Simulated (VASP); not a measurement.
# Si6Ge (P-62m) in VASP: single point with PBE

Aim: the single point of Si6Ge with PBE.

Everything below comes from runs of VASP 6.6.1. Logs are shortened: lines on timing, memory, paths and dates and some standing lists are left out, and cuts for length are marked.

## 1. The cell of the first run

The structure is hexagonal, space group P-62m (No. 189). Conventional cell: a = 4.394 Å, b = 4.394 Å, c = 7.373 Å, α = 90.00°, β = 90.00°, γ = 120.00°. Si (site symmetry m) has 7 Si at 2.50 to 2.70 Å and 1 Ge at 2.75 Å within 3.3 Å. Ge (site symmetry -62m) has 6 Si at 2.75 Å within 3.6 Å.

The cell was generated, and may not be a known phase.

## 2. Single point, PBE

File INCAR:

```
ALGO = Normal ; EDIFF = 1E-6
ENCUT = 500 ; GGA = PE
GGA_COMPAT = False ; ISIF = 2
ISMEAR = 0 ; LASPH = True
LCHARG = False ; LREAL = False
LWAVE = False ; NBANDS = 28
NELM = 120 ; PREC = Accurate
SIGMA = 0.2
```

File KPOINTS:

```
k-points
0
Gamma
  5 5 2
```

File POSCAR:

```
Si6Ge
1.0
    4.3941570027     -0.0000000032      0.0000000000
   -2.1970784986      3.8054515941      0.0000000000
    0.0000000000      0.0000000000      7.3729225633
Si Ge
6 1
Direct
    0.3278841798      0.0000000000      0.6828233255
    0.0000000000      0.3278841798      0.6828233255
    0.6721158202      0.6721158202      0.6828233255
    0.3278841798      0.0000000000      0.3171766745
    0.0000000000      0.3278841798      0.3171766745
    0.6721158202      0.6721158202      0.3171766745
    0.0000000000      0.0000000000      0.0000000000
```

Potentials or basis: VASP PAW PBE potentials, release 64 (Si, Ge_d).

The run is started by

```console
cat potpaw_PBE.64/Si/POTCAR potpaw_PBE.64/Ge_d/POTCAR > POTCAR
mpirun -np 1 vasp_std > vasp.out
```

OUTCAR:

```text
EDIFF = 1E-6
   ENCUT = 500
   GGA = PE
   ISIF = 2
   ISMEAR = 0
   LASPH = True
   LREAL = False
   NELM = 120
   PREC = Accurate

 ion  position               nearest neighbor table
   1  0.328  0.000  0.683-   3 2.50   2 2.50   3 2.56   2 2.56   2 2.56   3 2.56   4 2.70   7 2.75

   2  0.000  0.328  0.683-   3 2.50   1 2.50   1 2.56   3 2.56   1 2.56   3 2.56   5 2.70   7 2.75

   3  0.672  0.672  0.683-   2 2.50   1 2.50   1 2.56   2 2.56   2 2.56   1 2.56   6 2.70   7 2.75

   4  0.328  0.000  0.317-   6 2.50   5 2.50   6 2.56   5 2.56   5 2.56   6 2.56   1 2.70   7 2.75

   5  0.000  0.328  0.317-   6 2.50   4 2.50   4 2.56   6 2.56   4 2.56   6 2.56   2 2.70   7 2.75

   6  0.672  0.672  0.317-   5 2.50   4 2.50   4 2.56   5 2.56   5 2.56   4 2.56   3 2.70   7 2.75

   7  0.000  0.000  0.000-   3 2.75   6 2.75   5 2.75   2 2.75   1 2.75   4 2.75

  LATTYP: Found a hexagonal cell.
 ALAT       =     4.3941570027
 C/A-ratio  =     1.6778923827

  Lattice vectors:

 A1 = (   4.3941570027,  -0.0000000032,   0.0000000000)
 A2 = (  -2.1970784986,   3.8054515941,   0.0000000000)
 A3 = (   0.0000000000,   0.0000000000,   7.3729225633)

Analysis of symmetry for initial positions (statically):
=====================================================================
 Subroutine PRICEL returns:
 Original cell was already a primitive cell.

 Routine SETGRP: Setting up the symmetry group for a
 hexagonal supercell.

 Subroutine GETGRP returns: Found 12 space group operations
 (whereof 12 operations were pure point group operations)
 out of a pool of 24 trial point group operations.

The static configuration has the point symmetry D_3h.

Analysis of symmetry for dynamics (positions and initial velocities):
=====================================================================
 Subroutine PRICEL returns:
 Original cell was already a primitive cell.

 Routine SETGRP: Setting up the symmetry group for a
 hexagonal supercell.

 Subroutine GETGRP returns: Found 12 space group operations
 (whereof 12 operations were pure point group operations)
 out of a pool of 24 trial point group operations.

The dynamic configuration has the point symmetry D_3h.

 Subroutine INISYM returns: Found 12 space group operations
 (whereof 12 operations are pure point group operations),
 and found     1 'primitive' translations

----------------------------------------------------------------------------------------

                                     Primitive cell

  volume of cell :     123.2882

  direct lattice vectors                    reciprocal lattice vectors
     4.394157003 -0.000000003  0.000000000     0.227574936  0.131390451  0.000000000
    -2.197078499  3.805451594  0.000000000     0.000000000  0.262780901  0.000000000
     0.000000000  0.000000000  7.372922563     0.000000000  0.000000000  0.135631426

  length of vectors
     4.394157003  4.394157003  7.372922563     0.262780901  0.262780901  0.135631426

  position of ions in fractional coordinates (direct lattice)
     0.327884180  0.000000000  0.682823326
     0.000000000  0.327884180  0.682823326
     0.672115820  0.672115820  0.682823326
     0.327884180  0.000000000  0.317176674
     0.000000000  0.327884180  0.317176674
     0.672115820  0.672115820  0.317176674
     0.000000000  0.000000000  0.000000000

  ion indices of the primitive-cell ions
   primitive index   ion index
                 1           1
                 2           2
                 3           3
                 4           4
                 5           5
                 6           6
                 7           7

----------------------------------------------------------------------------------------

 KPOINTS: k-points

Automatic generation of k-mesh.
 Grid dimensions read from file:
 generate k-points for:    5    5    2

 Generating k-lattice:

  Cartesian coordinates                     Fractional coordinates (reciprocal lattice)
     0.045514987  0.026278090  0.000000000     0.200000000  0.000000000  0.000000000
     0.000000000  0.052556180  0.000000000     0.000000000  0.200000000  0.000000000
     0.000000000  0.000000000  0.067815713     0.000000000  0.000000000  0.500000000

  Length of vectors
     0.052556180  0.052556180  0.067815713

  Shift w.r.t. Gamma in fractional coordinates (k-lattice)
     0.000000000  0.000000000  0.000000000

 Subroutine IBZKPT returns following result:
 ===========================================

 Found     10 irreducible k-points:

 Following reciprocal coordinates:
            Coordinates               Weight
  0.000000  0.000000  0.000000      1.000000
  0.200000  0.000000  0.000000      6.000000
  0.400000 -0.000000  0.000000      6.000000
  0.200000  0.200000  0.000000      6.000000
  0.400000  0.200000  0.000000      6.000000
  0.000000  0.000000  0.500000      1.000000
  0.200000  0.000000  0.500000      6.000000
  0.400000 -0.000000  0.500000      6.000000
  0.200000  0.200000  0.500000      6.000000
  0.400000  0.200000  0.500000      6.000000
   k-points           NKPTS =     10   k-points in BZ     NKDIM =     10   number of bands    NBANDS=     28
   number of dos      NEDOS =    301   number of ions     NIONS =      7
   total plane-waves  NPLWV =  55296
   dimension x,y,z NGX =    32 NGY =   32 NGZ =   54
   dimension x,y,z NGXF=    64 NGYF=   64 NGZF=  108
   ions per type =               6   1
   NGX,Y,Z   is equivalent  to a cutoff of  12.11, 12.11, 12.18 a.u.
   NGXF,Y,Z  is equivalent  to a cutoff of  24.21, 24.21, 24.35 a.u.
 SYSTEM =  unknown system
   PREC   = accura    normal or accurate (medium, high low for compatibility)
   ISTART =      0    job   : 0-new  1-cont  2-samecut
   ICHARG =      2    charge: 1-file 2-atom 10-const
   ISPIN  =      1    spin polarized calculation?
   LNONCOLLINEAR =      F non collinear calculations
   LSORBIT =      F    spin-orbit coupling
   LASPH  =      T    aspherical Exc in radial PAW
   ENCUT  =  500.0 eV  36.75 Ry    6.06 a.u.   8.01  8.01 13.44*2*pi/ulx,y,z
   NELM   =    120;   NELMIN=  2; NELMDL= -5     # of ELM steps
   EDIFF  = 0.1E-05   stopping-criterion for ELM
   LREAL  =      F    real-space projection
   EDIFFG = 0.1E-04   stopping-criterion for IOM
   NSW    =      0    number of steps for IOM
   IBRION =     -1    ionic relax: 0-MD 1-quasi-New 2-CG
   NFREE  =      0    steps in history (QN), initial steepest desc. (CG)
   ISIF   =      2    stress and relaxation
   ISYM   =      2    0-nonsym 1-usesym 2-fastsym
   POTIM  = 0.5000    time-step for ionic-motion
   TEBEG  =    0.0;   TEEND  =   0.0 temperature during run
   PSTRESS=    0.0 pullay stress
   NELECT =      38.0000    total number of electrons
   NUPDOWN=      -1.0000    fix difference up-down
   EMIN   =  10.00;   EMAX   =-10.00  energy-range for DOS
   EFERMI =   0.00;   METHOD = LEGACY
   ISMEAR =     0;   SIGMA  =   0.20  broadening in eV -4-tet -1-fermi 0-gaus
   EFERMI_NEDOS =   21; number of points for ismear=-14 and -15
   IALGO  =     38    algorithm
   IMIX   =      4    mixing-type and parameters
     AMIX     =   0.40;   BMIX     =  1.00
     AMIX_MAG =   1.60;   BMIX_MAG =  1.00
  volume/ion in A,a.u.               =      17.61       118.86
  Fermi-wavevector in a.u.,A,eV,Ry     =   1.105848  2.089750 16.638570  1.222900
  Thomas-Fermi vector in A             =   2.242341
   LORBIT       =      0    0 simple, 1 ext, 2 COOP (PROOUT), +10 PAW based schemes
   GGA     = PE    functional components
   LHFCALC =     F    Hartree Fock is set to
   AEXX    =    0.0000 exact exchange contribution
   IVDW    =     0    specifies the selected vdW correction
   LEPSILON=     F    determine dielectric tensor
   LRPA    =     F    only Hartree local field effects (RPA)
 non-spin polarized calculation
 Gauss-broadening in eV      SIGMA  =   0.20
  energy-cutoff  :      500.00
  volume of cell :      123.29
 maximum number of plane-waves:      3148
   NGX = 17   NGY = 17   NGZ = 27

 number of electron      37.9999994 magnetization

 Free energy of the ion-electron system (eV)
  ---------------------------------------------------
  ext. energy  EPLUGINS =         0.00000000
  ---------------------------------------------------
  free energy    TOTEN  =       -33.45515818 eV

  energy without entropy =      -33.42672626  energy(sigma->0) =      -33.44094222

 E-fermi :   7.2389     XC(G=0): -10.2896

 val. band max:        7.0630491015   @ k =   0.2000   0.0000   0.0000
 cond. band min:       7.3771394814   @ k =   0.4000   0.2000   0.5000
 fundamental gap:      0.3140903799
 Fermi energy:         7.2388857092

 k-point     1 :       0.0000    0.0000    0.0000
  band No.  band energies     occupation
      1     -16.9513      2.00000
      2     -16.9513      2.00000
      3     -16.9442      2.00000
      4     -16.9442      2.00000
      5     -16.9436      2.00000
      6      -6.3257      2.00000
[... 20 lines left out ...]
     27      10.8935      0.00000
     28      12.7337      0.00000

 k-point     2 :       0.2000    0.0000    0.0000
  band No.  band energies     occupation
      1     -16.9513      2.00000
      2     -16.9508      2.00000
      3     -16.9445      2.00000
      4     -16.9443      2.00000
      5     -16.9434      2.00000
      6      -5.9331      2.00000
[... 20 lines left out ...]
     27      11.5604      0.00000
     28      12.0806      0.00000

 k-point     3 :       0.4000   -0.0000    0.0000
  band No.  band energies     occupation
      1     -16.9514      2.00000
      2     -16.9499      2.00000
      3     -16.9450      2.00000
      4     -16.9444      2.00000
      5     -16.9430      2.00000
      6      -4.7839      2.00000
[... 182 lines left out ...]
      3     -16.9449      2.00000
      4     -16.9445      2.00000
      5     -16.9430      2.00000
      6      -4.9689      2.00000
[... 20 lines left out ...]
     27      11.9340      0.00000
     28      12.2802      0.00000

 k-point    10 :       0.4000    0.2000    0.5000
  band No.  band energies     occupation
      1     -16.9509      2.00000
      2     -16.9500      2.00000
      3     -16.9451      2.00000
      4     -16.9446      2.00000
      5     -16.9428      2.00000
      6      -3.5607      2.00000
[... 20 lines left out ...]
     27      13.1948      0.00000
     28      13.2242      0.00000

------------------------ aborting loop because EDIFF is reached ----------------------------------------

  FORCE on cell =-STRESS in cart. coord.  units (eV):
  Direction    XX          YY          ZZ          XY          YZ          ZX
  --------------------------------------------------------------------------------------
  -------------------------------------------------------------------------------------
  Total        0.0110190      0.0110190     -0.0793910     -0.0000000     -0.0000000      0.0000000
  in kB        0.1431955      0.1431955     -1.0317161     -0.0000000     -0.0000000      0.0000000
  external PRESSURE =      -0.2484417 kB  Pullay stress =       0.0000000 kB

 VOLUME and BASIS-vectors are now :
 -----------------------------------------------------------------------------
  energy-cutoff  :      500.00
  volume of cell :      123.29
      direct lattice vectors                 reciprocal lattice vectors
     4.394157003 -0.000000003  0.000000000     0.227574936  0.131390451  0.000000000
    -2.197078499  3.805451594  0.000000000     0.000000000  0.262780901  0.000000000
     0.000000000  0.000000000  7.372922563     0.000000000  0.000000000  0.135631426

 POSITION                                       TOTAL-FORCE (eV/Angst)
 -----------------------------------------------------------------------------------
      1.44077     -0.00000      5.03440        -0.000453      0.000000      0.011505
     -0.72039      1.24775      5.03440         0.000227     -0.000393      0.011505
      1.47669      2.55770      5.03440         0.000227      0.000393      0.011505
      1.44077     -0.00000      2.33852        -0.000453      0.000000     -0.011505
     -0.72039      1.24775      2.33852         0.000227     -0.000393     -0.011505
      1.47669      2.55770      2.33852         0.000227      0.000393     -0.011505
      0.00000      0.00000      0.00000         0.000000      0.000000      0.000000
 -----------------------------------------------------------------------------------
    total drift:                                0.000000      0.000001     -0.000000

  FREE ENERGIE OF THE ION-ELECTRON SYSTEM (eV)
  ---------------------------------------------------
  free  energy   TOTEN  =       -33.4551581754 eV

  energy  without entropy=      -33.4267262572  energy(sigma->0) =      -33.44094222
```

It took 32 s on 1 thread of Intel Xeon 8481C, shared host; peak memory 0.22 GiB.

What came out:

| Item | Value |
| --- | --- |
| Free energy | -33.4552 eV |
| Pressure | 0.0 GPa |
| Largest force | 0.012 eV/Å |
| Band gap on the k mesh | zero (bands 19 and 20 overlap by 2.82 eV) |

Forces on the atoms (eV/Å):
```
Si   0.000  0.000  0.012
Si   0.000  0.000  0.012
Si   0.000  0.000  0.012
Si   0.000  0.000 -0.012
Si   0.000  0.000 -0.012
Si   0.000  0.000 -0.012
Ge   0.000  0.000  0.000
```

Levels at points of the mesh, in eV from the Fermi level:
| k point | band 16 | band 17 | band 18 | band 19 | band 20 | band 21 | band 22 | band 23 |
| --- | --- | --- | --- | --- | --- | --- | --- | --- |
| (0.00, 0.00, 0.00) | -2.47 | -2.45 | -2.45 | -2.12 | -1.56 | -1.16 | -1.16 | 0.21 |
| (0.00, 0.00, 0.50) | -2.80 | -2.80 | -2.72 | -2.17 | -1.69 | -1.69 | 1.94 | 2.12 |

Caveat: the k points lie up to 0.43 Å⁻¹ apart, too coarse for converged energies and pressures of a metal.

The gap in the log of VASP goes by the Fermi energy; the results here count the filled bands.